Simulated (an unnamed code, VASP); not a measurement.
# One calculation of C, two programs

Contents of POSCAR:

```
C
1.0
   -2.3926722501      2.3926722501      2.4291088834
    2.3926722501     -2.3926722501      2.4291088834
    2.3926722501      2.3926722501     -2.4291088834
C
8
Direct
    0.3254551632      0.0000000000      0.0000000000
    0.6745448368      0.6745448368      0.6745448368
    0.0000000000      0.3254551632      0.0000000000
    0.0000000000      0.0000000000      0.3254551632
    0.0000000000      0.6745448368      0.0000000000
    0.3254551632      0.3254551632      0.3254551632
    0.6745448368      0.0000000000      0.0000000000
    0.0000000000      0.0000000000      0.6745448368
```

File INCAR.step1:

```
SYSTEM = C
PREC = Accurate
ENCUT = 520
ISMEAR = 0
SIGMA = 0.05
LREAL = .FALSE.
LASPH = .TRUE.
NELM = 60
NBANDS = 26
GGA = PE
ALGO = Normal
EDIFF = 1E-4
LWAVE = .TRUE.
LCHARG = .FALSE.
```

Contents of INCAR.step2:

```
SYSTEM = C
PREC = Accurate
ENCUT = 520
EDIFF = 1E-6
ISMEAR = 0
SIGMA = 0.05
LREAL = .FALSE.
LASPH = .TRUE.
NELM = 60
ALGO = Normal
ISIF = 2
LWAVE = .FALSE.
LCHARG = .FALSE.
METAGGA = R2SCAN
LMIXTAU = .TRUE.
NBANDS = 26
ISTART = 1
```

KPOINTS

```
regular mesh
0
G
  8 8 8
  0 0 0
```

Input for the unnamed code:

```yaml
crystal:
  lattice:
    - [-2.3926722501, 2.3926722501, 2.4291088834]
    - [2.3926722501, -2.3926722501, 2.4291088834]
    - [2.3926722501, 2.3926722501, -2.4291088834]
  atoms:
    - { symbol: C, position: [0.3254551632, 0.0, 0.0] }
    - { symbol: C, position: [0.6745448368, 0.6745448368, 0.6745448368] }
    - { symbol: C, position: [0.0, 0.3254551632, 0.0] }
    - { symbol: C, position: [0.0, 0.0, 0.3254551632] }
    - { symbol: C, position: [0.0, 0.6745448368, 0.0] }
    - { symbol: C, position: [0.3254551632, 0.3254551632, 0.3254551632] }
    - { symbol: C, position: [0.6745448368, 0.0, 0.0] }
    - { symbol: C, position: [0.0, 0.0, 0.6745448368] }
basis:
  ecutwfc: 500
kpoints:
  mp_grid: { grid: [8, 8, 8] }
hamiltonian:
  xc: r2scan
scf:
  occupations: { method: gaussian, width: 0.05 }
output:
  forces: true
  stress: true
  eigenvalues: true
```

Change from the starting cell: strain -0.015 along x and y, +0.000 along z, atoms carried along.

Alike in both runs: task single point; functional r2SCAN; k mesh 8 × 8 × 8; occupations gaussian, width 0.05 eV; no spin polarisation.

```csv
,VASP,unnamed code
version,VASP 6.6.1,unnamed code
potentials or method,"VASP PAW PBE potentials, release 64 (C)","scalar-relativistic, plane waves, PAW"
plane-wave cutoff (eV),520,500
valence electrons in the cell,32,32
```

|  | VASP | unnamed code | unnamed code less VASP |
| --- | --- | --- | --- |
| gap on the k mesh at the Fermi level (eV) | 3.15 | 3.16 | +0.015 |
| least direct gap on the mesh (eV) | 4.05 | 4.08 | +0.031 |
| pressure (GPa) | 11.5 | 10.6 | -0.95 |
| traceless stress, the component that is largest in VASP (GPa) | -6.20 | -6.12 | +0.081 |
| rms of the force components (eV/Å) | 0.229 | 0.210 | -0.0191 |

VASP's potentials were made for PBE, not for r2SCAN. Atom by atom the forces differ by 0.031 eV/Å (rms over components).

Time and hardware:

|  | unnamed code | VASP |
| --- | --- | --- |
| wall time | 4.2 s | not given |
| run on | 2 threads | 1 core |
| processor | Arm Neoverse V2 | Intel Xeon Platinum 8488C (Sapphire Rapids) |
| launch command | `dft run input.yaml --threads 2 --pin off --max-ram 5120MiB --backend cpu --events-out ev --progress --plain --runs-dir out` | `mpirun -np 1 vasp_std > vasp.out` |

Each time is that of a single run on a shared host, so it is rough. A run may also have computed things that aren't shown. The unnamed code was a development build.
